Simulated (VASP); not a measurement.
# MoS2 (P6_3/mmc) in VASP: further runs

Runs on MoS2. Level: PBEsol. Tasks: single point.

Program: VASP 6.6.1. These are calculated values, not measurements. Logs are shortened: lines on timing, memory, paths and dates and some standing lists are left out, and cuts for length are marked.

### 1 The cell of the first run

Symmetry: P6_3/mmc, No. 194, hexagonal system. Conventional cell: a = 3.079 Å, b = 3.079 Å, c = 12.699 Å, α = 90.00°, β = 90.00°, γ = 120.00°. Mo (site symmetry -6m2) has 6 S at 2.38 Å and 6 Mo at 3.08 Å within 3.1 Å. S (site symmetry 3m) has 3 Mo at 2.38 Å and 7 S at 3.08 to 3.16 Å within 3.2 Å.

### 2 Single point, PBEsol

Input file INCAR:

```
SYSTEM = MoS2
PREC = Accurate
ENCUT = 520
EDIFF = 1E-6
ISMEAR = 0
SIGMA = 0.02
LREAL = .False.
LASPH = .True.
NELM = 80
ALGO = Normal
ISIF = 2
LWAVE = .False.
LCHARG = .False.
GGA = PS
NBANDS = 35
```

Input file KPOINTS:

```
Automatic mesh
0
Gamma
  12 12 2
  0 0 0
```

Input file POSCAR:

```
MoS2
1.0
    3.0785606306      0.0000000000      0.0000000000
   -1.5392803153      2.6661117132      0.0000000000
    0.0000000000      0.0000000000     12.6987635490
Mo S
2 4
Direct
    0.6666666667      0.3333333333      0.2500000000
    0.3333333333      0.6666666667      0.7500000000
    0.6666666667      0.3333333333      0.6254539706
    0.3333333333      0.6666666667      0.3745460294
    0.6666666667      0.3333333333      0.8745460294
    0.3333333333      0.6666666667      0.1254539706
```

Potentials or basis: VASP PAW PBE potentials, release 64 (Mo_sv, S).

On the command line:

```sh
cat potpaw_PBE.64/Mo_sv/POTCAR potpaw_PBE.64/S/POTCAR > POTCAR
mpirun -np 1 vasp_std > vasp.out
```

OUTCAR:

```text
SYSTEM = MoS2
   PREC = Accurate
   ENCUT = 520
   EDIFF = 1E-6
   ISMEAR = 0
   LREAL = .False.
   LASPH = .True.
   NELM = 80
   ISIF = 2
   GGA = PS

 ion  position               nearest neighbor table
   1  0.667  0.333  0.250-   4 2.38   6 2.38   4 2.38   6 2.38   4 2.38   6 2.38
   2  0.333  0.667  0.750-   3 2.38   5 2.38   3 2.38   5 2.38   3 2.38   5 2.38
   3  0.667  0.333  0.625-   2 2.38   2 2.38   2 2.38
   4  0.333  0.667  0.375-   1 2.38   1 2.38   1 2.38
   5  0.667  0.333  0.875-   2 2.38   2 2.38   2 2.38
   6  0.333  0.667  0.125-   1 2.38   1 2.38   1 2.38

  LATTYP: Found a hexagonal cell.
 ALAT       =     3.0785606306
 C/A-ratio  =     4.1249028597

  Lattice vectors:

 A1 = (   3.0785606306,   0.0000000000,   0.0000000000)
 A2 = (  -1.5392803153,   2.6661117132,   0.0000000000)
 A3 = (   0.0000000000,   0.0000000000,  12.6987635490)

Analysis of symmetry for initial positions (statically):
=====================================================================
 Subroutine PRICEL returns:
 Original cell was already a primitive cell.

 Routine SETGRP: Setting up the symmetry group for a
 hexagonal supercell.

 Subroutine GETGRP returns: Found 24 space group operations
 (whereof 12 operations were pure point group operations)
 out of a pool of 24 trial point group operations.

The static configuration has the point symmetry D_3d.
 The point group associated with its full space group is D_6h.

Analysis of symmetry for dynamics (positions and initial velocities):
=====================================================================
 Subroutine PRICEL returns:
 Original cell was already a primitive cell.

 Routine SETGRP: Setting up the symmetry group for a
 hexagonal supercell.

 Subroutine GETGRP returns: Found 24 space group operations
 (whereof 12 operations were pure point group operations)
 out of a pool of 24 trial point group operations.

The dynamic configuration has the point symmetry D_3d.
 The point group associated with its full space group is D_6h.

 Subroutine INISYM returns: Found 24 space group operations
 (whereof 12 operations are pure point group operations),
 and found     1 'primitive' translations

----------------------------------------------------------------------------------------

                                     Primitive cell

  volume of cell :     104.2287

  direct lattice vectors                    reciprocal lattice vectors
[... 98 lines left out ...]
   NSW    =      0    number of steps for IOM
   IBRION =     -1    ionic relax: 0-MD 1-quasi-New 2-CG
   NFREE  =      0    steps in history (QN), initial steepest desc. (CG)
   ISIF   =      2    stress and relaxation
   ISYM   =      2    0-nonsym 1-usesym 2-fastsym
   POTIM  = 0.5000    time-step for ionic-motion
   TEBEG  =    0.0;   TEEND  =   0.0 temperature during run
   PSTRESS=    0.0 pullay stress
   NELECT =      52.0000    total number of electrons
   NUPDOWN=      -1.0000    fix difference up-down
   EMIN   =  10.00;   EMAX   =-10.00  energy-range for DOS
   EFERMI =   0.00;   METHOD = LEGACY
   ISMEAR =     0;   SIGMA  =   0.02  broadening in eV -4-tet -1-fermi 0-gaus
   EFERMI_NEDOS =   21; number of points for ismear=-14 and -15
   IALGO  =     38    algorithm
   IMIX   =      4    mixing-type and parameters
     AMIX     =   0.40;   BMIX     =  1.00
     AMIX_MAG =   1.60;   BMIX_MAG =  1.00
  volume/ion in A,a.u.               =      17.37       117.23
  Fermi-wavevector in a.u.,A,eV,Ry     =   1.298415  2.453648 22.937803  1.685881
  Thomas-Fermi vector in A             =   2.429745
   LORBIT       =      0    0 simple, 1 ext, 2 COOP (PROOUT), +10 PAW based schemes
   GGA     = PS    functional components
   LHFCALC =     F    Hartree Fock is set to
   AEXX    =    0.0000 exact exchange contribution
   IVDW    =     0    specifies the selected vdW correction
   LEPSILON=     F    determine dielectric tensor
   LRPA    =     F    only Hartree local field effects (RPA)
 non-spin polarized calculation
 Gauss-broadening in eV      SIGMA  =   0.02
  energy-cutoff  :      520.00
  volume of cell :      104.23
 maximum number of plane-waves:      2821
 NGX is ok and might be reduce to    24

 number of electron      52.0000008 magnetization

 Free energy of the ion-electron system (eV)
  ---------------------------------------------------
  ext. energy  EPLUGINS =         0.00000000
  ---------------------------------------------------
  free energy    TOTEN  =       -46.82690644 eV

  energy without entropy =      -46.82690644  energy(sigma->0) =      -46.82690644

 E-fermi :   7.6291     XC(G=0): -11.0797

 val. band max:        7.4271473568   @ k =   0.0000   0.0000   0.0000
 cond. band min:       8.5260394348   @ k =   0.1667   0.1667   0.0000
 fundamental gap:      1.0988920780
 Fermi energy:         7.6290589330

 k-point     1 :       0.0000    0.0000    0.0000
  band No.  band energies     occupation
      1     -53.5804      2.00000
      2     -53.5804      2.00000
      3     -27.8380      2.00000
      4     -27.8379      2.00000
      5     -27.4857      2.00000
      6     -27.4857      2.00000
[... 901 lines left out ...]
     34      11.4391      0.00000
     35      14.4787      0.00000

 [... further k-points ...]

------------------------ aborting loop because EDIFF is reached ----------------------------------------

  FORCE on cell =-STRESS in cart. coord.  units (eV):
  Direction    XX          YY          ZZ          XY          YZ          ZX
  --------------------------------------------------------------------------------------
  -------------------------------------------------------------------------------------
  Total        3.8457452      3.8457452     -0.0526520      0.0000000      0.0000000      0.0000000
  in kB       59.1158034     59.1158034     -0.8093532      0.0000000      0.0000000      0.0000000
  external PRESSURE =      39.1407512 kB  Pullay stress =       0.0000000 kB

 VOLUME and BASIS-vectors are now :
 -----------------------------------------------------------------------------
  energy-cutoff  :      520.00
  volume of cell :      104.23
      direct lattice vectors                 reciprocal lattice vectors
     3.078560631  0.000000000  0.000000000     0.324827125  0.187539028  0.000000000
    -1.539280315  2.666111713  0.000000000     0.000000000  0.375078057  0.000000000
     0.000000000  0.000000000 12.698763549     0.000000000  0.000000000  0.078747824

 POSITION                                       TOTAL-FORCE (eV/Angst)
 -----------------------------------------------------------------------------------
      1.53928      0.88870      3.17469        -0.000000      0.000000      0.000000
     -0.00000      1.77741      9.52407        -0.000000     -0.000000      0.000000
      1.53928      0.88870      7.94249        -0.000000      0.000000     -0.000958
     -0.00000      1.77741      4.75627         0.000000     -0.000000      0.000958
      1.53928      0.88870     11.10565         0.000000     -0.000000      0.000958
     -0.00000      1.77741      1.59311        -0.000000      0.000000     -0.000958
 -----------------------------------------------------------------------------------
    total drift:                               -0.000000      0.000000     -0.000000

  FREE ENERGIE OF THE ION-ELECTRON SYSTEM (eV)
  ---------------------------------------------------
  free  energy   TOTEN  =       -46.8269064446 eV

  energy  without entropy=      -46.8269064446  energy(sigma->0) =      -46.82690644
```

OSZICAR:

```text
N       E                     dE             d eps       ncg     rms          rms(c)
DAV:   1     0.439520438063E+03    0.43952E+03   -0.29361E+04  2916   0.142E+03
DAV:   2    -0.270401594088E+02   -0.46656E+03   -0.45057E+03  3181   0.368E+02
DAV:   3    -0.491322816958E+02   -0.22092E+02   -0.21694E+02  3237   0.736E+01
DAV:   4    -0.495572348899E+02   -0.42495E+00   -0.42408E+00  3182   0.103E+01
DAV:   5    -0.495652586106E+02   -0.80237E-02   -0.80227E-02  3118   0.142E+00    0.388E+01
DAV:   6    -0.474863004905E+02    0.20790E+01   -0.10175E+01  2893   0.207E+01    0.128E+01
DAV:   7    -0.472177167689E+02    0.26858E+00   -0.53186E+00  2861   0.134E+01    0.868E+00
DAV:   8    -0.468270200082E+02    0.39070E+00   -0.91893E-01  2864   0.645E+00    0.316E+00
DAV:   9    -0.468363461081E+02   -0.93261E-02   -0.11051E-01  3095   0.162E+00    0.148E+00
DAV:  10    -0.468270225292E+02    0.93236E-02   -0.39724E-02  2929   0.132E+00    0.360E-01
DAV:  11    -0.468270120235E+02    0.10506E-04   -0.21279E-03  2928   0.270E-01    0.134E-01
DAV:  12    -0.468269106235E+02    0.10140E-03   -0.23014E-04  2994   0.771E-02    0.918E-02
DAV:  13    -0.468269072015E+02    0.34219E-05   -0.18883E-04  3017   0.651E-02    0.158E-02
DAV:  14    -0.468269060249E+02    0.11766E-05   -0.14585E-05  2548   0.212E-02    0.221E-02
DAV:  15    -0.468269064446E+02   -0.41968E-06   -0.18636E-06  2169   0.630E-03
   1 F= -.46826906E+02 E0= -.46826906E+02  d E =-.213531E-48
```

stdout:

```text
POSCAR found type information on POSCAR MoS
 POSCAR found :  2 types and       6 ions
 scaLAPACK will be used
 -----------------------------------------------------------------------------
|                                                                             |
|                                                                             |
|     You enforced a specific xc type in the INCAR file but a different       |
|     I HOPE YOU KNOW WHAT YOU ARE DOING!                                     |
|                                                                             |
 -----------------------------------------------------------------------------

 LDA part: xc-table for (Slater+PW92), standard interpolation
 POSCAR, INCAR and KPOINTS ok, starting setup
 FFT: planning ... GRIDC
 FFT: planning ... GRID_SOFT
 FFT: planning ... GRID
 WAVECAR not read
 entering main loop
```

Wall time 71 s (1 thread of Intel Xeon Platinum 8488C (Sapphire Rapids), shared host); peak memory 0.28 GiB.

What came out:

| Item | Value |
| --- | --- |
| Free energy | -46.8269 eV |
| Pressure | 3.9 GPa |
| Band gap on the k mesh | 1.10 eV (least direct gap 2.00 eV) |

Stress tensor (GPa, compression positive):
```
 5.91  0.00  0.00
 0.00  5.91  0.00
 0.00  0.00 -0.08
```

Levels at points of the mesh, in eV from the valence-band top:
```tsv
k point	band 23	band 24	band 25	band 26	band 27	band 28	band 29	band 30
(0.00, 0.00, 0.00)	-1.64	-1.35	-1.20	0.00	2.68	2.68	2.70	2.70
(0.50, 0.00, 0.00)	-1.15	-1.12	-1.08	-1.01	2.29	2.32	2.54	2.87
(0.00, 0.00, 0.50)	-1.65	-1.65	-0.32	-0.32	2.68	2.68	2.68	2.68
(0.50, 0.00, 0.50)	-1.10	-1.10	-1.08	-1.08	2.30	2.30	2.71	2.71
```

Caveat: the stress differs along the axes, from -0 to 6 GPa; the PAW data sets were made with another functional, which shifts forces and pressure a little; this functional lacks dispersion, which binds layers or chains, so the pressure and a relaxed spacing across them are unreliable. A k mesh can miss the band edges.

### 3 Single point, PBEsol (biaxial strain in the a-b plane: -2.0 %)

Input file INCAR:

```
SYSTEM = MoS2
  ALGO = Normal
  EDIFF = 1E-6
  ENCUT = 520
  GGA = PS
  ISIF = 2
  ISMEAR = 0
  LASPH = .TRUE.
  LCHARG = .FALSE.
  LREAL = .FALSE.
  LWAVE = .FALSE.
  NBANDS = 35
  NELM = 60
  PREC = Accurate
  SIGMA = 0.02
```

Input file KPOINTS:

```
k-points
0
G
  12 12 2
  0 0 0
```

Input file POSCAR:

```
MoS2
1.0
    3.0785606306      0.0000000000      0.0000000000
   -1.5392803153      2.6661117132      0.0000000000
    0.0000000000      0.0000000000     12.7361086363
Mo S
2 4
Direct
    0.6666666667      0.3333333333      0.2500000000
    0.3333333333      0.6666666667      0.7500000000
    0.6666666667      0.3333333333      0.6261196758
    0.3333333333      0.6666666667      0.3738803242
    0.6666666667      0.3333333333      0.8738803242
    0.3333333333      0.6666666667      0.1261196758
```

Potentials or basis: VASP PAW PBE potentials, release 64 (Mo_sv, S).

On the command line:

```sh
cat potpaw_PBE.64/Mo_sv/POTCAR potpaw_PBE.64/S/POTCAR > POTCAR
mpirun -np 1 vasp_std > vasp.out
```

OUTCAR:

```text
SYSTEM = MoS2
   EDIFF = 1E-6
   ENCUT = 520
   GGA = PS
   ISIF = 2
   ISMEAR = 0
   LASPH = .TRUE.
   LREAL = .FALSE.
   NELM = 60
   PREC = Accurate

 ion  position               nearest neighbor table
   1  0.667  0.333  0.250-   4 2.38   6 2.38   4 2.38   6 2.38   4 2.38   6 2.38
   2  0.333  0.667  0.750-   3 2.38   5 2.38   3 2.38   5 2.38   3 2.38   5 2.38
   3  0.667  0.333  0.626-   2 2.38   2 2.38   2 2.38
   4  0.333  0.667  0.374-   1 2.38   1 2.38   1 2.38
   5  0.667  0.333  0.874-   2 2.38   2 2.38   2 2.38
   6  0.333  0.667  0.126-   1 2.38   1 2.38   1 2.38

  LATTYP: Found a hexagonal cell.
 ALAT       =     3.0785606306
 C/A-ratio  =     4.1370335571

  Lattice vectors:

 A1 = (   3.0785606306,   0.0000000000,   0.0000000000)
 A2 = (  -1.5392803153,   2.6661117132,   0.0000000000)
 A3 = (   0.0000000000,   0.0000000000,  12.7361086363)

Analysis of symmetry for initial positions (statically):
=====================================================================
 Subroutine PRICEL returns:
 Original cell was already a primitive cell.

 Routine SETGRP: Setting up the symmetry group for a
 hexagonal supercell.

 Subroutine GETGRP returns: Found 24 space group operations
 (whereof 12 operations were pure point group operations)
 out of a pool of 24 trial point group operations.

The static configuration has the point symmetry D_3d.
 The point group associated with its full space group is D_6h.

Analysis of symmetry for dynamics (positions and initial velocities):
=====================================================================
 Subroutine PRICEL returns:
 Original cell was already a primitive cell.

 Routine SETGRP: Setting up the symmetry group for a
 hexagonal supercell.

 Subroutine GETGRP returns: Found 24 space group operations
 (whereof 12 operations were pure point group operations)
[... 132 lines left out ...]
  volume/ion in A,a.u.               =      17.42       117.57
  Fermi-wavevector in a.u.,A,eV,Ry     =   1.297144  2.451248 22.892941  1.682584
  Thomas-Fermi vector in A             =   2.428556
   LORBIT       =      0    0 simple, 1 ext, 2 COOP (PROOUT), +10 PAW based schemes
   GGA     = PS    functional components
   LHFCALC =     F    Hartree Fock is set to
   AEXX    =    0.0000 exact exchange contribution
   IVDW    =     0    specifies the selected vdW correction
   LEPSILON=     F    determine dielectric tensor
   LRPA    =     F    only Hartree local field effects (RPA)
 non-spin polarized calculation
 Gauss-broadening in eV      SIGMA  =   0.02
  energy-cutoff  :      520.00
  volume of cell :      104.54
 maximum number of plane-waves:      2834
 NGX is ok and might be reduce to    24

 number of electron      52.0000005 magnetization

 Free energy of the ion-electron system (eV)
  ---------------------------------------------------
  ext. energy  EPLUGINS =         0.00000000
  ---------------------------------------------------
  free energy    TOTEN  =       -46.82627990 eV

  energy without entropy =      -46.82627990  energy(sigma->0) =      -46.82627990

 E-fermi :   7.5871     XC(G=0): -11.0528

 val. band max:        7.3861872665   @ k =   0.0000   0.0000   0.0000
 cond. band min:       8.5057027360   @ k =   0.1667   0.1667   0.0000
 fundamental gap:      1.1195154695
 Fermi energy:         7.5871493729

 k-point     1 :       0.0000    0.0000    0.0000
  band No.  band energies     occupation
      1     -53.6181      2.00000
      2     -53.6180      2.00000
      3     -27.8774      2.00000
      4     -27.8773      2.00000
      5     -27.5253      2.00000
      6     -27.5253      2.00000
[... 901 lines left out ...]
     34      11.4153      0.00000
     35      14.4552      0.00000

 [... further k-points ...]

------------------------ aborting loop because EDIFF is reached ----------------------------------------

  FORCE on cell =-STRESS in cart. coord.  units (eV):
  Direction    XX          YY          ZZ          XY          YZ          ZX
  --------------------------------------------------------------------------------------
  -------------------------------------------------------------------------------------
  Total        4.0104103      4.0104103      0.3882434      0.0000000      0.0000000      0.0000000
  in kB       61.4662301     61.4662301      5.9504783      0.0000000      0.0000000      0.0000000
  external PRESSURE =      42.9609795 kB  Pullay stress =       0.0000000 kB

 VOLUME and BASIS-vectors are now :
 -----------------------------------------------------------------------------
  energy-cutoff  :      520.00
  volume of cell :      104.54
      direct lattice vectors                 reciprocal lattice vectors
     3.078560631  0.000000000  0.000000000     0.324827125  0.187539028  0.000000000
    -1.539280315  2.666111713  0.000000000     0.000000000  0.375078057  0.000000000
     0.000000000  0.000000000 12.736108636     0.000000000  0.000000000  0.078516918

 POSITION                                       TOTAL-FORCE (eV/Angst)
 -----------------------------------------------------------------------------------
      1.53928      0.88870      3.18403        -0.000000      0.000000      0.000000
     -0.00000      1.77741      9.55208         0.000000     -0.000000      0.000000
      1.53928      0.88870      7.97433         0.000000     -0.000000     -0.078614
     -0.00000      1.77741      4.76178        -0.000000      0.000000      0.078614
      1.53928      0.88870     11.12983         0.000000      0.000000      0.078614
     -0.00000      1.77741      1.60627        -0.000000     -0.000000     -0.078614
 -----------------------------------------------------------------------------------
    total drift:                               -0.000000      0.000000     -0.000000

  FREE ENERGIE OF THE ION-ELECTRON SYSTEM (eV)
  ---------------------------------------------------
  free  energy   TOTEN  =       -46.8262799007 eV

  energy  without entropy=      -46.8262799007  energy(sigma->0) =      -46.82627990
```

stdout:

```text
POSCAR found type information on POSCAR MoS
 POSCAR found :  2 types and       6 ions
 scaLAPACK will be used
 -----------------------------------------------------------------------------
|                                                                             |
|                                                                             |
|     You enforced a specific xc type in the INCAR file but a different       |
|     I HOPE YOU KNOW WHAT YOU ARE DOING!                                     |
|                                                                             |
 -----------------------------------------------------------------------------

 LDA part: xc-table for (Slater+PW92), standard interpolation
 POSCAR, INCAR and KPOINTS ok, starting setup
 FFT: planning ... GRIDC
 FFT: planning ... GRID_SOFT
 FFT: planning ... GRID
 WAVECAR not read
 entering main loop
```

It took 71 s on 1 thread of Intel Xeon Platinum 8488C (Sapphire Rapids), shared host; peak memory 0.28 GiB.

Results:

* Free energy: -46.8263 eV
* Pressure: 4.3 GPa
* Largest force: 0.079 eV/Å
* Band gap on the k mesh: 1.12 eV (least direct gap 1.99 eV)

Forces on the atoms (eV/Å):
```
Mo   0.000  0.000  0.000
Mo   0.000  0.000  0.000
S    0.000  0.000 -0.079
S    0.000  0.000  0.079
S    0.000  0.000  0.079
S    0.000  0.000 -0.079
```

Caveat: the cell differs from its parent crystal (biaxial strain in the a-b plane: -2.0 %); the stress differs along the axes, from 1 to 6 GPa; the PAW data sets were made with another functional, which shifts forces and pressure a little; this functional lacks dispersion, which binds layers or chains, so the pressure and a relaxed spacing across them are unreliable. A k mesh can miss the band edges.

[end of part 1 of 2]
